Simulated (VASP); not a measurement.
# B2O (P-3m1) in VASP: single point with PBE+D4

Aim: the single point of B2O with PBE+D4.

All numbers are computed with VASP 6.6.1; they aren't measurements. Logs are shortened: lines on timing, memory, paths and dates and some standing lists are left out, and cuts for length are marked.

## Step 1: The cell of the first run

The structure is trigonal, space group P-3m1 (No. 164). Conventional cell: a = 2.543 Å, b = 2.543 Å, c = 9.247 Å, α = 90.00°, β = 90.00°, γ = 120.00°. Within 2.1 Å of B (site symmetry 3m) lie 3 O at 1.57 Å and 1 B at 1.74 Å. Within 2.1 Å of B (site symmetry 3m) lie 3 B at 1.57 Å. O (site symmetry 3m) has 3 B at 1.57 Å within 2.1 Å.

## Step 2: Single point, PBE+D4 (8.63 Å³/atom)

Input file INCAR:

```
SYSTEM = B2O
PREC = Accurate ; ENCUT = 600
EDIFF = 1E-6 ; ISMEAR = 0
SIGMA = 0.05 ; LREAL = .False.
LASPH = .True. ; NELM = 120
ALGO = Normal ; ISIF = 2
LWAVE = .False. ; LCHARG = .False.
GGA = PE ; IVDW = 13
NBANDS = 21 ; GGA_COMPAT = .False.
```

Input file KPOINTS:

```
Automatic mesh
0
Gamma
  10 10 4
  0 0 0
```

Input file POSCAR:

```
B2O
1.0
    2.5432739214      0.0000000000      0.0000000000
   -1.2716369607      2.2025398247      0.0000000000
    0.0000000000      0.0000000000      9.2471726620
B O
4 2
Direct
    0.0000000000      0.0000000000      0.4059128893
    0.0000000000      0.0000000000      0.5940871107
    0.6666666667      0.3333333333      0.0296514854
    0.3333333333      0.6666666667      0.9703485146
    0.6666666667      0.3333333333      0.3461684860
    0.3333333333      0.6666666667      0.6538315140
```

Potentials or basis: VASP PAW PBE potentials, release 64 (B, O).

Run with:

```
> cat potpaw_PBE.64/B/POTCAR potpaw_PBE.64/O/POTCAR > POTCAR
> mpirun -np 1 vasp_std > vasp.out
```

OUTCAR:

```text
SYSTEM = B2O
   PREC = Accurate
   ENCUT = 600
   EDIFF = 1E-6
   ISMEAR = 0
   LREAL = .False.
   LASPH = .True.
   NELM = 120
   ISIF = 2
   GGA = PE
   IVDW = 13

 ion  position               nearest neighbor table
   1  0.000  0.000  0.406-   5 1.57   5 1.57   5 1.57   2 1.74
   2  0.000  0.000  0.594-   6 1.57   6 1.57   6 1.57   1 1.74
   3  0.667  0.333  0.030-   4 1.57   4 1.57   4 1.57
   4  0.333  0.667  0.970-   3 1.57   3 1.57   3 1.57
   5  0.667  0.333  0.346-   1 1.57   1 1.57   1 1.57
   6  0.333  0.667  0.654-   2 1.57   2 1.57   2 1.57

  LATTYP: Found a hexagonal cell.
 ALAT       =     2.5432739214
 C/A-ratio  =     3.6359326395

  Lattice vectors:

 A1 = (   2.5432739214,   0.0000000000,   0.0000000000)
 A2 = (  -1.2716369607,   2.2025398247,   0.0000000000)
 A3 = (   0.0000000000,   0.0000000000,   9.2471726620)

Analysis of symmetry for initial positions (statically):
=====================================================================
 Subroutine PRICEL returns:
 Original cell was already a primitive cell.

 Routine SETGRP: Setting up the symmetry group for a
 hexagonal supercell.

 Subroutine GETGRP returns: Found 12 space group operations
 (whereof 12 operations were pure point group operations)
 out of a pool of 24 trial point group operations.

The static configuration has the point symmetry D_3d.

Analysis of symmetry for dynamics (positions and initial velocities):
=====================================================================
 Subroutine PRICEL returns:
 Original cell was already a primitive cell.

 Routine SETGRP: Setting up the symmetry group for a
 hexagonal supercell.

 Subroutine GETGRP returns: Found 12 space group operations
 (whereof 12 operations were pure point group operations)
 out of a pool of 24 trial point group operations.

The dynamic configuration has the point symmetry D_3d.

 Subroutine INISYM returns: Found 12 space group operations
 (whereof 12 operations are pure point group operations),
 and found     1 'primitive' translations

----------------------------------------------------------------------------------------

                                     Primitive cell

  volume of cell :      51.7995

  direct lattice vectors                    reciprocal lattice vectors
     2.543273921  0.000000000  0.000000000     0.393193982  0.227010651  0.000000000
    -1.271636961  2.202539825  0.000000000     0.000000000  0.454021302  0.000000000
     0.000000000  0.000000000  9.247172662     0.000000000  0.000000000  0.108141162

  length of vectors
     2.543273921  2.543273921  9.247172662     0.454021302  0.454021302  0.108141162

  position of ions in fractional coordinates (direct lattice)
     0.000000000  0.000000000  0.405912889
     0.000000000  0.000000000  0.594087111
     0.666666667  0.333333333  0.029651485
     0.333333333  0.666666667  0.970348515
     0.666666667  0.333333333  0.346168486
     0.333333333  0.666666667  0.653831514

  ion indices of the primitive-cell ions
   primitive index   ion index
                 1           1
                 2           2
                 3           3
                 4           4
                 5           5
                 6           6

----------------------------------------------------------------------------------------

 KPOINTS: Automatic mesh

Automatic generation of k-mesh.
 Grid dimensions read from file:
 generate k-points for:   10   10    4

 Generating k-lattice:

  Cartesian coordinates                     Fractional coordinates (reciprocal lattice)
     0.039319398  0.022701065  0.000000000     0.100000000  0.000000000  0.000000000
     0.000000000  0.045402130  0.000000000     0.000000000  0.100000000  0.000000000
     0.000000000  0.000000000  0.027035291     0.000000000  0.000000000  0.250000000

  Length of vectors
     0.045402130  0.045402130  0.027035291

  Shift w.r.t. Gamma in fractional coordinates (k-lattice)
     0.000000000  0.000000000  0.000000000

 Subroutine IBZKPT returns following result:
 ===========================================

 Found     50 irreducible k-points:

 Following reciprocal coordinates:
            Coordinates               Weight
  0.000000  0.000000  0.000000      1.000000
  0.100000  0.000000  0.000000      6.000000
  0.200000  0.000000  0.000000      6.000000
  0.300000  0.000000  0.000000      6.000000
  0.400000  0.000000  0.000000      6.000000
  0.500000  0.000000  0.000000      3.000000
[... 16 lines left out ...]
  0.000000  0.400000  0.250000      6.000000
  0.500000  0.000000  0.250000      6.000000
 [... further k-points ...]
   k-points           NKPTS =     50   k-points in BZ     NKDIM =     50   number of bands    NBANDS=     21
   number of dos      NEDOS =    301   number of ions     NIONS =      6
   total plane-waves  NPLWV =  32000
   dimension x,y,z NGX =    20 NGY =   20 NGZ =   80
   dimension x,y,z NGXF=    40 NGYF=   40 NGZF=  160
   ions per type =               4   2
   NGX,Y,Z   is equivalent  to a cutoff of  13.07, 13.07, 14.38 a.u.
   NGXF,Y,Z  is equivalent  to a cutoff of  26.15, 26.15, 28.76 a.u.
 SYSTEM =  B2O
   PREC   = accura    normal or accurate (medium, high low for compatibility)
   ISTART =      0    job   : 0-new  1-cont  2-samecut
   ICHARG =      2    charge: 1-file 2-atom 10-const
   ISPIN  =      1    spin polarized calculation?
   LNONCOLLINEAR =      F non collinear calculations
   LSORBIT =      F    spin-orbit coupling
   LASPH  =      T    aspherical Exc in radial PAW
   ENCUT  =  600.0 eV  44.10 Ry    6.64 a.u.   5.08  5.08 18.47*2*pi/ulx,y,z
   NELM   =    120;   NELMIN=  2; NELMDL= -5     # of ELM steps
   EDIFF  = 0.1E-05   stopping-criterion for ELM
   LREAL  =      F    real-space projection
   EDIFFG = 0.1E-04   stopping-criterion for IOM
   NSW    =      0    number of steps for IOM
   IBRION =     -1    ionic relax: 0-MD 1-quasi-New 2-CG
   NFREE  =      0    steps in history (QN), initial steepest desc. (CG)
   ISIF   =      2    stress and relaxation
   ISYM   =      2    0-nonsym 1-usesym 2-fastsym
   POTIM  = 0.5000    time-step for ionic-motion
   TEBEG  =    0.0;   TEEND  =   0.0 temperature during run
   PSTRESS=    0.0 pullay stress
   NELECT =      24.0000    total number of electrons
   NUPDOWN=      -1.0000    fix difference up-down
   EMIN   =  10.00;   EMAX   =-10.00  energy-range for DOS
   EFERMI =   0.00;   METHOD = LEGACY
   ISMEAR =     0;   SIGMA  =   0.05  broadening in eV -4-tet -1-fermi 0-gaus
   EFERMI_NEDOS =   21; number of points for ismear=-14 and -15
   IALGO  =     38    algorithm
   IMIX   =      4    mixing-type and parameters
     AMIX     =   0.40;   BMIX     =  1.00
     AMIX_MAG =   1.60;   BMIX_MAG =  1.00
  volume/ion in A,a.u.               =       8.63        58.26
  Fermi-wavevector in a.u.,A,eV,Ry     =   1.266786  2.393879 21.833908  1.604747
  Thomas-Fermi vector in A             =   2.399968
   LORBIT       =      0    0 simple, 1 ext, 2 COOP (PROOUT), +10 PAW based schemes
   GGA     = PE    functional components
   LHFCALC =     F    Hartree Fock is set to
   AEXX    =    0.0000 exact exchange contribution
   IVDW    =    13    specifies the selected vdW correction
   LEPSILON=     F    determine dielectric tensor
   LRPA    =     F    only Hartree local field effects (RPA)
 non-spin polarized calculation
 Gauss-broadening in eV      SIGMA  =   0.05
  energy-cutoff  :      600.00
  volume of cell :       51.80
 maximum number of plane-waves:      1745
   NGX = 11   NGY = 11   NGZ = 37

 number of electron      23.9999998 magnetization

 Free energy of the ion-electron system (eV)
  ---------------------------------------------------
  ext. energy  EPLUGINS =         0.00000000
  ---------------------------------------------------
  free energy    TOTEN  =       -39.55761665 eV

  energy without entropy =      -39.55655662  energy(sigma->0) =      -39.55708663

 E-fermi :   5.0938     XC(G=0): -10.5331

 val. band max:        4.8862254771   @ k =   0.5000   0.0000   0.5000
 cond. band min:       5.1278749607   @ k =   0.4000   0.0000   0.0000
 fundamental gap:      0.2416494836
 Fermi energy:         5.0937800443

 k-point     1 :       0.0000    0.0000    0.0000
  band No.  band energies     occupation
      1     -19.6442      2.00000
      2     -19.1015      2.00000
      3      -7.9589      2.00000
      4      -6.4470      2.00000
      5      -2.3769      2.00000
      6      -1.1192      2.00000
[... 13 lines left out ...]
     20      13.1617      0.00000
     21      15.5010      0.00000

 k-point     2 :       0.1000    0.0000    0.0000
  band No.  band energies     occupation
      1     -19.4850      2.00000
      2     -18.9545      2.00000
      3      -7.7342      2.00000
      4      -6.2408      2.00000
      5      -2.3114      2.00000
      6      -1.9321      2.00000
[... 13 lines left out ...]
     20      13.6095      0.00000
     21      15.5076      0.00000

 k-point     3 :       0.2000    0.0000    0.0000
  band No.  band energies     occupation
      1     -19.0319      2.00000
      2     -18.5410      2.00000
      3      -7.0620      2.00000
      4      -5.6993      2.00000
      5      -3.7412      2.00000
      6      -3.4019      2.00000
[... 13 lines left out ...]
     20      14.7273      0.00000
     21      15.2638      0.00000
[... 457 lines left out ...]
 k-point    23 :       0.0000    0.4000    0.2500
  band No.  band energies     occupation
      1     -17.7075      2.00000
      2     -17.4169      2.00000
      3      -7.3014      2.00000
      4      -6.9322      2.00000
      5      -4.4015      2.00000
      6      -3.0554      2.00000
[... 13 lines left out ...]
     20      15.5702      0.00000
     21      16.2189      0.00000

 k-point    24 :       0.5000    0.0000    0.2500
  band No.  band energies     occupation
      1     -17.3927      2.00000
      2     -17.1998      2.00000
      3      -7.8689      2.00000
      4      -7.4818      2.00000
      5      -3.2153      2.00000
      6      -2.7739      2.00000
[... 13 lines left out ...]
     20      15.1926      0.00000
     21      16.0063      0.00000

 [... further k-points ...]

------------------------ aborting loop because EDIFF is reached ----------------------------------------

  DFT-D4 for vdW energy calculation

  Edisp (eV):   -0.98805

  FORCE on cell =-STRESS in cart. coord.  units (eV):
  Direction    XX          YY          ZZ          XY          YZ          ZX
  --------------------------------------------------------------------------------------
  -------------------------------------------------------------------------------------
  Total       0.57792     0.57792     0.36473     0.00000     0.00000    -0.00000
  in kB      17.87521    17.87521    11.28128     0.00000     0.00000    -0.00000
  external pressure =       15.68 kB  Pullay stress =        0.00 kB

 VOLUME and BASIS-vectors are now :
 -----------------------------------------------------------------------------
  energy-cutoff  :      600.00
  volume of cell :       51.80
      direct lattice vectors                 reciprocal lattice vectors
     2.543273921  0.000000000  0.000000000     0.393193982  0.227010651  0.000000000
    -1.271636961  2.202539825  0.000000000     0.000000000  0.454021302  0.000000000
     0.000000000  0.000000000  9.247172662     0.000000000  0.000000000  0.108141162

 POSITION                                       TOTAL-FORCE (eV/Angst)
 -----------------------------------------------------------------------------------
      0.00000      0.00000      3.75355         0.000000     -0.000000     -0.013933
      0.00000      0.00000      5.49363        -0.000000      0.000000      0.013933
      1.27164      0.73418      0.27419        -0.000000      0.000000      0.007407
     -0.00000      1.46836      8.97298        -0.000000     -0.000000     -0.007407
      1.27164      0.73418      3.20108         0.000000      0.000000      0.013753
     -0.00000      1.46836      6.04609         0.000000     -0.000000     -0.013753
 -----------------------------------------------------------------------------------
    total drift:                               -0.000000      0.000000      0.000000

  FREE ENERGIE OF THE ION-ELECTRON SYSTEM (eV)
  ---------------------------------------------------
  free  energy   TOTEN  =       -40.5456680606 eV

  energy  without entropy=      -40.5446080348  energy(sigma->0) =      -40.54513805
```

Wall time 68 s (1 thread of Intel Xeon 8481C, shared host); peak memory 0.2 GiB.

What came out:

```
Free energy                : -40.5457 eV
Pressure                   : 1.6 GPa
Largest force              : 0.014 eV/Å
Band gap on the k mesh     : zero (bands 12 and 13 overlap by 4.42 eV)
Dispersion energy per atom : -0.165 eV
```

Forces in eV/Å, atoms in the order of the input:
```
B    0.000  0.000 -0.014
B    0.000  0.000  0.014
B    0.000  0.000  0.007
B    0.000  0.000 -0.007
O    0.000  0.000  0.014
O    0.000  0.000 -0.014
```

Stress tensor (GPa, compression positive):
```
1.79 0.00 0.00
0.00 1.79 0.00
0.00 0.00 1.13
```

Levels at points of the mesh, in eV from the Fermi level:
| k point | band 9 | band 10 | band 11 | band 12 | band 13 | band 14 | band 15 | band 16 |
| --- | --- | --- | --- | --- | --- | --- | --- | --- |
| (0.00, 0.00, 0.00) | -6.11 | -4.42 | -2.52 | 3.57 | 3.57 | 3.75 | 4.04 | 5.11 |
| (0.50, 0.00, 0.00) | -6.88 | -6.79 | -3.72 | -0.21 | 0.76 | 1.74 | 3.20 | 4.47 |
| (0.00, 0.00, 0.50) | -6.11 | -5.07 | -1.97 | 3.20 | 3.57 | 3.57 | 4.67 | 4.82 |
| (0.50, 0.00, 0.50) | -6.89 | -6.85 | -3.68 | -0.21 | 0.63 | 2.12 | 2.83 | 4.54 |

The gap in the log of VASP goes by the Fermi energy; the results here count the filled bands.